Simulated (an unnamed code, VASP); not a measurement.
HgTe: VASP beside the unnamed code

```
Hg Te
1.0
     3.02714   -3.51685    0.00000
     3.02714    3.51685    0.00000
     0.00000    0.00000    5.96039
Hg Te
2 2
Cartesian
  3.0271 1.1234 4.4703
  3.0271 -1.1234 1.4901
  3.0271 -2.0871 4.4703
  3.0271 2.0871 1.4901
```

Alike in both runs: task single point; functional PBE; k mesh 10 × 10 × 8; occupations gaussian, width 0.1 eV; no spin polarisation.

|  | VASP | unnamed code |
| --- | --- | --- |
| version | VASP 6.6.1 | unnamed code |
| potentials or method | VASP PAW PBE potentials, release 64 (Hg, Te) | scalar-relativistic, plane waves, PAW |
| plane-wave cutoff (eV) | 500 | 420 |
| valence electrons in the cell | 36 | 72 |

The unnamed code gave:

* gap on the k mesh at the Fermi level (eV): none
* pressure (GPa): -2.6
* traceless stress, the component that is largest in VASP (GPa): -0.80
* rms of the force components (eV/Å): 0.120

Q: Which values does VASP return?

A: gap on the k mesh at the Fermi level (eV): none; pressure (GPa): -2.5; traceless stress, the component that is largest in VASP (GPa): -0.80; rms of the force components (eV/Å): 0.118.

Atom by atom the forces differ by 0.003 eV/Å (rms over components). A gap of «none» marks a metal or a gap that the smearing closes. With one functional, cell and mesh, what is left measures potentials, basis and numerics. VASP's potentials hold 36 valence electrons a cell and the unnamed code's 72, so a difference there can come from the potentials and not from the codes.

Spin-orbit coupling is off throughout.
